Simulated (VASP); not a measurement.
# AlN (Fm-3m) in VASP: further runs, part 2 of 2

VASP 6.6.1.

### 5 Single point, PBEsol

Contents of INCAR:

```
SYSTEM = AlN
ALGO = Normal ; EDIFF = 1E-6
ENCUT = 600 ; GGA = PS
GGA_COMPAT = .False. ; ISIF = 2
ISMEAR = 0 ; LASPH = .True.
LCHARG = .False. ; LREAL = .False.
LWAVE = .False. ; NBANDS = 11
NELM = 120 ; PREC = Accurate
SIGMA = 0.02
```

Contents of KPOINTS:

```
k-points
0
Gamma
  16 16 16
  0 0 0
```

Contents of POSCAR:

```
AlN
1.0
    0.0000000000      1.9781223762      1.9781223762
    1.9781223762      0.0000000000      1.9781223762
    1.9781223762      1.9781223762      0.0000000000
Al N
1 1
Direct
    0.5000000000      0.5000000000      0.5000000000
    0.0000000000      0.0000000000      0.0000000000
```

Potentials or basis: VASP PAW PBE potentials, release 64 (Al, N).

Command:

```
$ cat potpaw_PBE.64/Al/POTCAR potpaw_PBE.64/N/POTCAR > POTCAR
$ mpirun -np 1 vasp_std > vasp.out
```

OUTCAR:

```text
SYSTEM = AlN
   EDIFF = 1E-6
   ENCUT = 600
   GGA = PS
   ISIF = 2
   ISMEAR = 0
   LASPH = .True.
   LREAL = .False.
   NELM = 120
   PREC = Accurate

 ion  position               nearest neighbor table
   1  0.500  0.500  0.500-   2 1.98   2 1.98   2 1.98   2 1.98   2 1.98   2 1.98
   2  0.000  0.000  0.000-   1 1.98   1 1.98   1 1.98   1 1.98   1 1.98   1 1.98

  LATTYP: Found a face centered cubic cell.
 ALAT       =     3.9562447524

  Lattice vectors:

 A1 = (   0.0000000000,   1.9781223762,   1.9781223762)
 A2 = (   1.9781223762,   0.0000000000,   1.9781223762)
 A3 = (   1.9781223762,   1.9781223762,   0.0000000000)

Analysis of symmetry for initial positions (statically):
=====================================================================
 Subroutine PRICEL returns:
 Original cell was already a primitive cell.

 Routine SETGRP: Setting up the symmetry group for a
 face centered cubic supercell.

 Subroutine GETGRP returns: Found 48 space group operations
 (whereof 48 operations were pure point group operations)
 out of a pool of 48 trial point group operations.

The static configuration has the point symmetry O_h .

Analysis of symmetry for dynamics (positions and initial velocities):
=====================================================================
 Subroutine PRICEL returns:
 Original cell was already a primitive cell.

 Routine SETGRP: Setting up the symmetry group for a
 face centered cubic supercell.

 Subroutine GETGRP returns: Found 48 space group operations
 (whereof 48 operations were pure point group operations)
 out of a pool of 48 trial point group operations.

The dynamic configuration has the point symmetry O_h .

 Subroutine INISYM returns: Found 48 space group operations
 (whereof 48 operations are pure point group operations),
 and found     1 'primitive' translations

[... 120 lines left out ...]
   LHFCALC =     F    Hartree Fock is set to
   AEXX    =    0.0000 exact exchange contribution
   IVDW    =     0    specifies the selected vdW correction
   LEPSILON=     F    determine dielectric tensor
   LRPA    =     F    only Hartree local field effects (RPA)
 non-spin polarized calculation
 Gauss-broadening in eV      SIGMA  =   0.02
  energy-cutoff  :      600.00
  volume of cell :       15.48
 maximum number of plane-waves:       534
   NGX = 11   NGY = 11   NGZ = 11

 number of electron       8.0000000 magnetization

 Free energy of the ion-electron system (eV)
  ---------------------------------------------------
  ext. energy  EPLUGINS =         0.00000000
  ---------------------------------------------------
  free energy    TOTEN  =       -15.38716696 eV

  energy without entropy =      -15.38716696  energy(sigma->0) =      -15.38716696

 E-fermi :  10.8731     XC(G=0): -12.7635

 val. band max:       10.7579476611   @ k =   0.0000   0.0000   0.0000
 cond. band min:      15.7733193735   @ k =   0.5000   0.5000   0.0000
 fundamental gap:      5.0153717124
 Fermi energy:        10.8730583139

 k-point     1 :       0.0000    0.0000    0.0000
  band No.  band energies     occupation
      1      -7.4042      2.00000
      2      10.7579      2.00000
      3      10.7579      2.00000
      4      10.7579      2.00000
      5      17.3986      0.00000
      6      22.9866      0.00000
      7      22.9866      0.00000
      8      22.9866      0.00000
      9      28.2474      0.00000
     10      28.9267      0.00000
     11      28.9267      0.00000
[... 309 lines left out ...]
 k-point    24 :      -0.0625    0.0625    0.0000
  band No.  band energies     occupation
      1      -7.1756      2.00000
      2       9.7944      2.00000
      3      10.4122      2.00000
      4      10.6958      2.00000
      5      18.0280      0.00000
      6      21.9408      0.00000
      7      23.2804      0.00000
      8      23.4974      0.00000
      9      26.9064      0.00000
     10      28.0646      0.00000
     11      29.9412      0.00000

 [... further k-points ...]

------------------------ aborting loop because EDIFF is reached ----------------------------------------

  FORCE on cell =-STRESS in cart. coord.  units (eV):
  Direction    XX          YY          ZZ          XY          YZ          ZX
  --------------------------------------------------------------------------------------
  -------------------------------------------------------------------------------------
  Total        1.9134232      1.9134232      1.9134232      0.0000000      0.0000000     -0.0000000
  in kB      198.0305303    198.0305303    198.0305303      0.0000000      0.0000000     -0.0000000
  external PRESSURE =     198.0305303 kB  Pullay stress =       0.0000000 kB

 VOLUME and BASIS-vectors are now :
 -----------------------------------------------------------------------------
  energy-cutoff  :      600.00
  volume of cell :       15.48
      direct lattice vectors                 reciprocal lattice vectors
     0.000000000  1.978122376  1.978122376    -0.252764948  0.252764948  0.252764948
     1.978122376  0.000000000  1.978122376     0.252764948 -0.252764948  0.252764948
     1.978122376  1.978122376  0.000000000     0.252764948  0.252764948 -0.252764948

 POSITION                                       TOTAL-FORCE (eV/Angst)
 -----------------------------------------------------------------------------------
      1.97812      1.97812      1.97812         0.000000      0.000000      0.000000
      0.00000      0.00000      0.00000        -0.000000     -0.000000     -0.000000
 -----------------------------------------------------------------------------------
    total drift:                                0.000000     -0.000000     -0.000000

  FREE ENERGIE OF THE ION-ELECTRON SYSTEM (eV)
  ---------------------------------------------------
  free  energy   TOTEN  =       -15.3871669584 eV

  energy  without entropy=      -15.3871669584  energy(sigma->0) =      -15.38716696
```

stdout:

```text
POSCAR found type information on POSCAR AlN
 POSCAR found :  2 types and       2 ions
 scaLAPACK will be used
 -----------------------------------------------------------------------------
|                                                                             |
|                                                                             |
|     You enforced a specific xc type in the INCAR file but a different       |
|     I HOPE YOU KNOW WHAT YOU ARE DOING!                                     |
|                                                                             |
 -----------------------------------------------------------------------------

 LDA part: xc-table for (Slater+PW92), standard interpolation
 POSCAR, INCAR and KPOINTS ok, starting setup
 FFT: planning ... GRIDC
 FFT: planning ... GRID_SOFT
 FFT: planning ... GRID
 WAVECAR not read
 entering main loop
```

Wall time 13 s (1 thread of Intel Xeon 8259CL, shared host); peak memory 0.16 GiB.

Results:

| Quantity | Value |
| --- | --- |
| Free energy | -15.3872 eV |
| Pressure | 19.8 GPa |
| Band gap on the k mesh | 5.02 eV (least direct gap 6.64 eV) |

Levels at points of the mesh, in eV from the valence-band top:
| k point | band 2 | band 3 | band 4 | band 5 | band 6 | band 7 |
| --- | --- | --- | --- | --- | --- | --- |
| (0.00, 0.00, 0.00) | 0.00 | 0.00 | 0.00 | 6.64 | 12.23 | 12.23 |
| (0.50, 0.00, 0.00) | -8.80 | -1.22 | -1.22 | 6.46 | 11.44 | 11.44 |
| (0.50, 0.50, 0.00) | -7.90 | -3.00 | -3.00 | 5.02 | 5.20 | 14.78 |

Caveat: the cell stands under pressure; the PAW data sets were made with another functional, which shifts forces and pressure a little.

### 6 Summary

```tsv
cell	k mesh	gap on the mesh (eV)	pressure (GPa)
a = 2.797 Å, angles 60.0°, 2 atoms	10 × 10 × 10	5.02	19.8
a = 2.748 Å, angles 60.0°, 2 atoms	16 × 16 × 16	4.90	39.9
a = 2.771 Å, angles 60.0°, 2 atoms	16 × 16 × 16	4.96	29.9
a = 2.797 Å, angles 60.0°, 2 atoms	16 × 16 × 16	5.02	19.8
```

Alike in all rows: task single point; level PBEsol; potentials or basis VASP PAW PBE potentials, release 64 (Al, N); no spin polarisation; cutoff (eV) 600; smearing gaussian 0.02 eV.

Caveats: the cell stands under pressure; the PAW data sets were made with another functional, which shifts forces and pressure a little.

Absolute energies hang on the potentials; compare differences alone.
